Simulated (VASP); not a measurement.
# ZrC (P6/mmm) in VASP: notebook, part 2 of 2

VASP 6.6.1.

## Step 3: Relaxation of cell and atoms, PBE

This run uses another cell than the first one, of 16.62 Å³/atom.

File INCAR:

```
SYSTEM = ZrC
PREC = Accurate
ENCUT = 600
EDIFF = 1E-7
ISMEAR = 0
SIGMA = 0.2
LREAL = .FALSE.
LASPH = .TRUE.
NELM = 120
ALGO = Normal
ISIF = 3
LWAVE = .FALSE.
LCHARG = .FALSE.
GGA = PE
IBRION = 2
NSW = 36
EDIFFG = -0.08
GGA_COMPAT = .FALSE.
NELMIN = 4
```

File KPOINTS:

```
regular mesh
0
G
  7 7 5
  0 0 0
```

File POSCAR:

```
ZrC
1.0
    3.2459172700      0.0000000000      0.0000000000
   -1.6229586400      2.8110468200      0.0000000000
    0.0000000000      0.0000000000      3.6429896400
Zr C
1 1
Direct
    0.0000000000      0.0000000000      0.0000000000
    0.0000000000      0.0000000000      0.5000000000
```

Potentials or basis: VASP PAW PBE potentials, release 64 (Zr_sv, C).

The run is started by

```
$ cat potpaw_PBE.64/Zr_sv/POTCAR potpaw_PBE.64/C/POTCAR > POTCAR
$ mpirun -np 1 vasp_std > vasp.out
```

Wall time 1.8 min (1 thread of Intel Xeon 8481C, shared host); peak memory 0.17 GiB.

It converged, with:

- Free energy: -13.8061 eV
- Relaxed volume: 18.00 Å³/atom
- Relaxed cell: a = 3.047 Å, b = 3.047 Å, c = 4.477 Å, α = 90.00°, β = 90.00°, γ = 120.00°
- Space group after relaxing (to 0.1 Å): P6/mmm (No. 191)
- Energy gained by relaxing: 662.0 meV/atom
- Ionic steps: 12
- Pressure after relaxing: 0.6 GPa
- Band gap on the k mesh: zero (bands 8 and 9 overlap by 1.91 eV)

Stress tensor (GPa, compression positive):
```
0.70 0.00 0.00
0.00 0.70 0.00
0.00 0.00 0.49
```

The path:
```csv
step,energy change (eV),largest force (eV/Å),pressure (GPa),volume (Å³)
1,0.0000,0.0000,31.18,33.24
2,-0.3335,0.0000,-17.58,50.07
3,-1.2094,0.0000,-2.05,41.39
4,-1.2098,0.0000,-1.54,41.22
5,-1.2316,0.0000,-0.79,40.19
6,-1.3029,0.0000,1.32,37.15
7,-1.0673,0.0000,10.66,31.26
8,-1.3165,0.0000,1.90,36.22
9,-1.3183,0.0000,2.46,35.55
10,-1.3103,0.0000,-0.01,35.53
11,-1.3208,0.0000,1.58,35.54
12,-1.3239,0.0000,0.63,35.99
```

Final structure:
```
Zr C
1.0
     3.04689    0.00000    0.00000
    -1.52344    2.63868    0.00000
     0.00000    0.00000    4.47670
Zr C
1 1
Direct
  0.00000 0.00000 0.00000
  0.00000 0.00000 0.50000
```

Levels at points of the mesh, in eV from the Fermi level:
```csv
k point,band 5,band 6,band 7,band 8,band 9,band 10,band 11,band 12
"(0.00, 0.00, 0.00)",-10.53,-3.17,-0.81,1.42,1.42,2.48,2.48,4.40
```

Caveat: a cell axis changed by over 15 % at a fixed basis, so the end point is rough.

## Step 4: Single point, PBE

File INCAR:

```
SYSTEM = ZrC
ALGO = Normal
EDIFF = 1E-6
ENCUT = 600
GGA = PE
GGA_COMPAT = .False.
ISIF = 2
ISMEAR = 0
LASPH = .True.
LCHARG = .True.
LELF = .True.
LREAL = .False.
LVHAR = .True.
LWAVE = .False.
NBANDS = 33
NELM = 120
PREC = Accurate
SIGMA = 0.2
```

File KPOINTS:

```
k-points
0
Gamma
  4 4 4
  0 0 0
```

File POSCAR:

```
ZrC
1.0
    5.2359071468      0.0000000000      0.0000000000
   -2.6179535734      4.5344286010      0.0000000000
    0.0000000000      0.0000000000      3.4502485126
Zr C
3 3
Direct
    0.0000000000      0.0000000000      0.0000000000
    0.6666666667      0.3333333333      0.5000000000
    0.3333333333      0.6666666667      0.5000000000
    0.0000000000      0.5000000000      0.0000000000
    0.5000000000      0.0000000000      0.0000000000
    0.5000000000      0.5000000000      0.0000000000
```

Potentials or basis: VASP PAW PBE potentials, release 64 (Zr_sv, C).

The run is started by

```
$ cat potpaw_PBE.64/Zr_sv/POTCAR potpaw_PBE.64/C/POTCAR > POTCAR
$ mpirun -np 1 vasp_std > vasp.out
```

OUTCAR:

```text
SYSTEM = ZrC
   EDIFF = 1E-6
   ENCUT = 600
   GGA = PE
   ISIF = 2
   ISMEAR = 0
   LASPH = .True.
   LREAL = .False.
   NELM = 120
   PREC = Accurate

 ion  position               nearest neighbor table
   1  0.000  0.000  0.000-   5 2.62   5 2.62   6 2.62   4 2.62   4 2.62   6 2.62   3 3.48   3 3.48
                             2 3.48   2 3.48   3 3.48   2 3.48   3 3.48   2 3.48   3 3.48   2 3.48
   2  0.667  0.333  0.500-   4 2.29   4 2.29   5 2.29   5 2.29   6 2.29   6 2.29   3 3.02   3 3.02
                             3 3.02   1 3.48   1 3.48   1 3.48   1 3.48   1 3.48   1 3.48
   3  0.333  0.667  0.500-   4 2.29   4 2.29   5 2.29   5 2.29   6 2.29   6 2.29   2 3.02   2 3.02
                             2 3.02   1 3.48   1 3.48   1 3.48   1 3.48   1 3.48   1 3.48
[... 629 lines left out ...]
  Total        0.2811861      0.2811861     -0.0535510      0.0000000      0.0000000      0.0000000
  in kB        5.4997067      5.4997067     -1.0474019      0.0000000      0.0000000      0.0000000
  external PRESSURE =       3.3173372 kB  Pullay stress =       0.0000000 kB

 VOLUME and BASIS-vectors are now :
 -----------------------------------------------------------------------------
  energy-cutoff  :      600.00
  volume of cell :       81.92
      direct lattice vectors                 reciprocal lattice vectors
     5.235907147  0.000000000  0.000000000     0.190988872  0.110267477  0.000000000
    -2.617953573  4.534428601  0.000000000     0.000000000  0.220534953  0.000000000
     0.000000000  0.000000000  3.450248513     0.000000000  0.000000000  0.289834195

 POSITION                                       TOTAL-FORCE (eV/Angst)
 -----------------------------------------------------------------------------------
      0.00000      0.00000      0.00000        -0.000000      0.000000     -0.000000
      2.61795      1.51148      1.72512        -0.000000     -0.000000      0.000000
     -0.00000      3.02295      1.72512         0.000000      0.000000     -0.000000
     -1.30898      2.26721      0.00000        -0.000000      0.000000     -0.000000
      2.61795      0.00000      0.00000        -0.000000      0.000000     -0.000000
      1.30898      2.26721      0.00000        -0.000000      0.000000     -0.000000
 -----------------------------------------------------------------------------------
    total drift:                                0.000000      0.000000     -0.000000

  FREE ENERGIE OF THE ION-ELECTRON SYSTEM (eV)
  ---------------------------------------------------
  free  energy   TOTEN  =       -53.9587053016 eV

  energy  without entropy=      -53.8862176679  energy(sigma->0) =      -53.92246148
```

stdout:

```text
POSCAR found type information on POSCAR ZrC
 POSCAR found :  2 types and       6 ions
 scaLAPACK will be used
 LDA part: xc-table for (Slater+PW92), standard interpolation
 POSCAR, INCAR and KPOINTS ok, starting setup
 FFT: planning ... GRIDC
 FFT: planning ... GRID_SOFT
 FFT: planning ... GRID
 WAVECAR not read
 entering main loop
```

Run time: 34 s. Hardware: 1 thread of Intel Xeon 8481C, shared host; peak memory 0.22 GiB.

Results:

```yaml
Free_energy: -53.9587 eV
Pressure: 0.3 GPa
Band_gap_on_the_k_mesh: zero (bands 24 and 25 overlap by 1.89 eV)
```

Stress tensor (GPa, compression positive):
```
 0.55  0.00  0.00
 0.00  0.55  0.00
 0.00  0.00 -0.10
```

Caveat: the k points lie up to 0.46 Å⁻¹ apart, too coarse for converged energies and pressures of a metal.

## Step 5: Summary

| task | cell | k mesh | gap on the mesh (eV) | pressure (GPa) |
| --- | --- | --- | --- | --- |
| relaxation of cell and atoms | relaxed from a = 3.105, b = 3.105, c = 3.749 Å, angles 90.0, 90.0, 120.0°, 2 atoms, atomic positions A | 7 × 7 × 5 | none | -0.1 |
| relaxation of cell and atoms | relaxed from a = 3.246, b = 3.246, c = 3.643 Å, angles 90.0, 90.0, 120.0°, 2 atoms, atomic positions A | 7 × 7 × 5 | none | 0.6 |
| single point | a = 5.236, b = 5.236, c = 3.450 Å, angles 90.0, 90.0, 120.0°, 6 atoms, atomic positions B | 4 × 4 × 4 | none | 0.3 |

Alike in all rows: level PBE; potentials or basis VASP PAW PBE potentials, release 64 (Zr_sv, C); no spin polarisation; cutoff (eV) 600; smearing gaussian 0.2 eV.

Caveats: some runs use coarse meshes; the volume moved by over 15 % at a fixed basis, so the end points are rough (at least some runs); a cell axis changed by over 15 % at a fixed basis, so the end point is rough (at least some runs).

Absolute energies hang on the potentials; compare differences alone.
